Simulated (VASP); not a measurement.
A run of VASP 6.6.1:

Contents of INCAR:

```
PREC = Accurate
ENCUT = 500
EDIFF = 1E-6
ISMEAR = 0
SIGMA = 0.02
LREAL = False
LASPH = True
NELM = 120
ALGO = Normal
ISIF = 2
LWAVE = False
LCHARG = False
GGA = PE
IVDW = 12
NBANDS = 14
GGA_COMPAT = False
```

The input KPOINTS:

```
regular mesh
0
Gamma
  6 6 6
```

Contents of POSCAR:

```
NaI
1.0
    0.0000000000      3.1801151004      3.1801151004
    3.1801151004      0.0000000000      3.1801151004
    3.1801151004      3.1801151004      0.0000000000
Na I
1 1
Direct
    0.0000000000      0.0000000000      0.0000000000
    0.5000000000      0.5000000000      0.5000000000
```

Potentials or basis: VASP PAW PBE potentials, release 64 (Na_pv, I).

Launch:

```sh
$ cat potpaw_PBE.64/Na_pv/POTCAR potpaw_PBE.64/I/POTCAR > POTCAR
$ mpirun -np 1 vasp_std > vasp.out
```

Hardware: 1 thread of Intel Xeon 8481C, on a shared host.

**Question.** Estimate the wall time of this run.

**Answer.** Run time: 15 s on 1 thread of Intel Xeon 8481C, with other jobs on the host, peak memory 0.21 GiB. Counts: scf iterations 11, k points 16.
